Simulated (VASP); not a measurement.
Crystal: LiF.

```
CELL_PARAMETERS angstrom
5.68778 0.00000 0.00000
0.00000 5.68778 0.00000
0.00000 0.00000 4.96743
ATOMIC_POSITIONS crystal
Li 0.64097 0.85903 0.93091
Li 0.64097 0.14097 0.43091
Li 0.35903 0.85903 0.43091
Li 0.35903 0.14097 0.93091
Li 0.14097 0.35903 0.56909
Li 0.85903 0.64097 0.56909
Li 0.14097 0.64097 0.06909
Li 0.85903 0.35903 0.06909
F 0.64097 0.85903 0.56909
F 0.35903 0.14097 0.56909
F 0.64097 0.14097 0.06909
F 0.35903 0.85903 0.06909
F 0.14097 0.35903 0.93091
F 0.14097 0.64097 0.43091
F 0.85903 0.35903 0.43091
F 0.85903 0.64097 0.93091
```

The cell was generated, and may not be a known phase.

```yaml
Program: VASP 6.6.1
Task: relaxation of cell and atoms
Functional: PBE
Potentials_or_basis: VASP PAW PBE potentials, release 64 (Li_sv, F)
Cutoff: 600 eV
k_mesh: 4 × 4 × 4
Occupations: gaussian, width 0.1 eV
Spin: no spin polarisation
```

At the start: pressure 16.1 GPa; volume 10.04 Å³/atom.

Q: How do energy, volume and symmetry change on relaxing?

A: Over 32 steps the energy falls by 169.0 meV/atom and the volume is 10.86 Å³/atom (+8.1 %); space group P4_2/ncm (No. 138, to 0.1 Å) before, I4/mcm (No. 140, to 0.1 Å).

The path:
```tsv
step	energy change (eV)	largest force (eV/Å)	pressure (GPa)	volume (Å³)
1	0.0000	1.3937	16.12	160.70
2	-1.8055	0.5381	3.99	185.33
3	-1.8728	0.8059	0.63	197.95
4	-1.8912	0.7366	1.44	194.44
5	-2.0904	0.2883	-0.55	200.84
6	-2.1056	0.1764	-1.18	203.35
7	-2.1446	0.1649	-0.73	200.66
8	-2.1961	0.2325	0.51	193.93
9	-2.2312	0.1694	0.42	193.23
10	-2.2875	0.1728	0.21	191.08
11	-2.2904	0.2232	0.17	190.46
12	-2.3164	0.1597	-0.10	190.01
13	-2.3428	0.0932	-0.68	188.85
14	-2.3563	0.0967	-0.22	186.63
15	-2.3624	0.1172	0.46	183.52
16	-2.3718	0.1114	0.55	182.68
17	-2.3996	0.1091	0.86	180.15
18	-2.4549	0.1291	1.55	175.04
19	-2.5129	0.2558	3.84	164.55
20	-2.5163	0.2550	3.87	164.39
21	-2.5242	0.2501	3.97	163.91
22	-2.5254	0.2424	4.25	162.92
23	-2.5274	0.2437	4.12	163.33
24	-2.5381	0.2353	3.97	163.64
25	-2.5679	0.2131	3.54	164.59
26	-2.6178	0.1755	2.71	166.49
27	-2.6816	0.1008	1.17	170.35
28	-2.6797	0.0582	-1.47	178.23
29	-2.7007	0.0483	-0.21	174.26
30	-2.7007	0.0505	-0.14	174.03
31	-2.7016	0.0461	-0.11	173.97
32	-2.7036	0.0323	-0.04	173.77
```

Final structure:
```
Li F
1.0
     6.55801    0.00000    0.00000
     0.00000    6.55801    0.00000
     0.00000    0.00000    4.04052
Li F
8 8
Direct
  0.64668 0.85332 0.99707
  0.64668 0.14668 0.49707
  0.35332 0.85332 0.49707
  0.35332 0.14668 0.99707
  0.14668 0.35332 0.50293
  0.85332 0.64668 0.50293
  0.14668 0.64668 0.00293
  0.85332 0.35332 0.00293
  0.65023 0.84977 0.50042
  0.34977 0.15023 0.50042
  0.65023 0.15023 0.00042
  0.34977 0.84977 0.00042
  0.15023 0.34977 0.99958
  0.15023 0.65023 0.49958
  0.84977 0.34977 0.49958
  0.84977 0.65023 0.99958
```

Caveat: the cutoff is under 1.25 times the usual one of these potentials, so pressure, stress and relaxed cells hold a basis-set (Pulay) error; a cell axis changed by over 15 % at a fixed basis, so the end point is rough.

The PBE cell relaxation behind this (16 atoms in its input) needed 29 min of wall time on one MPI rank of Intel Xeon 6975P-C (Granite Rapids). Launch command: `mpirun -np 1 vasp_std > vasp.out`. The host was shared, so the time is rough.
